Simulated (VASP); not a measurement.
# Mn2ZnAs2: electric field gradients with PBE+U

The system is Mn2ZnAs2.

```
CELL_PARAMETERS angstrom
4.09900 0.00000 0.00000
-2.04950 3.54984 0.00000
0.00000 0.00000 6.57200
ATOMIC_POSITIONS crystal
Mn 0.33333 0.66667 0.37462
Mn 0.66667 0.33333 0.62538
Zn 0.00000 0.00000 0.00000
As 0.33333 0.66667 0.74938
As 0.66667 0.33333 0.25062
```

| Property | Result |
| --- | --- |
| Program | VASP 6.6.1 |
| Task | electric field gradients |
| Functional | PBE |
| Potentials or basis | VASP PAW PBE potentials, release 64 (Mn_pv, Zn, As) |
| Cutoff | 520 eV |
| k mesh | 9 × 9 × 5 |
| Occupations | fermi-dirac, width 0.05 eV |
| Spin | collinear spin, antiferromagnetic start |
| Starting moments | [5.0, -5.0, 0.0, 0.0, 0.0] μB |
| Hubbard terms | Mn d U = 3.9 eV |
| Dipole correction | no |
| Further INCAR settings | ALGO = Normal; EDIFF = 1e-08; NBANDS = 36 |

| Property | Result |
| --- | --- |
| Pressure | 7.2 GPa |
| Largest force | 1.789 eV/Å |
| Band gap on the k mesh | zero (filled and empty bands overlap) |
| Net moment | 0.00 μB per cell |
| Site moments | Mn +4.29, -4.29; Zn +0.00; As +0.01, -0.01 μB |
| Largest electric field gradient by atom | Mn -7.5; Zn -2.9; As +4.8 V/Å² |
| Valence electrons inside the program's atomic spheres | Mn 11.51; Zn 10.54; As 2.88 |

Forces on the atoms (eV/Å):
```
Mn   0.000  0.000 -0.663
Mn   0.000  0.000  0.663
Zn   0.000  0.000  0.000
As   0.000  0.000  1.789
As   0.000  0.000 -1.789
```

Stress tensor (GPa, compression positive):
```
6.92 0.00 0.00
0.00 6.92 0.00
0.00 0.00 7.78
```

Levels at points of the mesh, in eV from the Fermi level:
Spin up:
| k point | band 20 | band 21 | band 22 | band 23 | band 24 | band 25 | band 26 | band 27 | band 28 | band 29 |
| --- | --- | --- | --- | --- | --- | --- | --- | --- | --- | --- |
| (0.00, 0.00, 0.00) | -1.77 | -1.77 | -0.67 | 0.24 | 0.24 | 0.40 | 1.82 | 1.82 | 2.19 | 3.66 |
Spin down:
| k point | band 22 | band 23 | band 24 | band 25 | band 26 | band 27 |
| --- | --- | --- | --- | --- | --- | --- |
| (0.00, 0.00, 0.00) | -0.67 | 0.24 | 0.24 | 0.40 | 1.82 | 1.82 |

Electric field gradients, principal values (V/Å²):
```csv
atom,least,middle,greatest (by size)
1 Mn,3.742,3.744,-7.486
2 Mn,3.742,3.744,-7.486
3 Zn,1.451,1.457,-2.908
4 As,-2.392,-2.393,4.785
5 As,-2.392,-2.393,4.785
```

Eigenvalues of the final occupation matrices:
```csv
site,spin,trace,eigenvalues
site 1 d,1,4.57,0.91 0.91 0.92 0.92 0.92
site 1 d,2,0.39,0.05 0.05 0.09 0.09 0.11
site 2 d,1,0.39,0.05 0.05 0.09 0.09 0.11
site 2 d,2,4.57,0.91 0.91 0.92 0.92 0.92
```

Run time: 9.1 min on 1 thread of Intel(R) Xeon(R) Platinum 8259CL CPU @ 2.50GHz (Skylake/Cascade Lake), with other jobs on the host, peak memory 0.41 GiB.

Caveat: the cell stands under pressure; the antiferromagnetic order is the one typed at the start, and another may lie lower; without QUAD_EFG the Cq values of the log hold for a quadrupole moment of 1 mb, not for the nuclei; the U is typed as a test and isn't derived for this compound; forces of over 1 eV/Å act on the atoms, so gaps and moduli don't describe the material at rest. The state reached can hang on the start; a lower one may exist.
